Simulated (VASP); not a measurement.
A run of VASP 6.6.1:

The input INCAR:

```
PREC = Accurate ; ENCUT = 600
EDIFF = 1E-6 ; ISMEAR = -1
SIGMA = 0.03 ; LREAL = False
LASPH = True ; NELM = 200
ALGO = Normal ; ISIF = 2
LWAVE = False ; LCHARG = False
ISPIN = 2 ; MAGMOM = 2 0
LORBIT = 11 ; NUPDOWN = 2.0
LMAXMIX = 4 ; LDAU = True
LDAUTYPE = 2 ; LDAUL = 2 -1
LDAUU = 6.2 0 ; LDAUJ = 0 0
LDAUPRINT = 1 ; GGA = PE
NBANDS = 19 ; GGA_COMPAT = False
```

KPOINTS

```
regular mesh
0
Gamma
  8 8 8
```

Contents of POSCAR:

```
NiO
1.0
    0.0000000000      2.0950300000      2.0950300000
    2.0950300000      0.0000000000      2.0950300000
    2.0950300000      2.0950300000      0.0000000000
Ni O
1 1
Direct
    0.0000000000      0.0000000000      0.0000000000
    0.5000000000      0.5000000000      0.5000000000
```

Potentials or basis: VASP PAW PBE potentials, release 64 (Ni, O).

Run with:

```bash
$ cat potpaw_PBE.64/Ni/POTCAR potpaw_PBE.64/O/POTCAR > POTCAR
$ mpirun -np 1 vasp_std > vasp.out
```

Hardware: 1 thread of Intel Xeon 8481C, with other jobs on the host.

Problem. How long does it take, and how much memory?

Solution. Run time: 19 s on 1 thread of Intel Xeon 8481C (shared host), peak memory 0.16 GiB. Counts: scf iterations 15, k points 29.
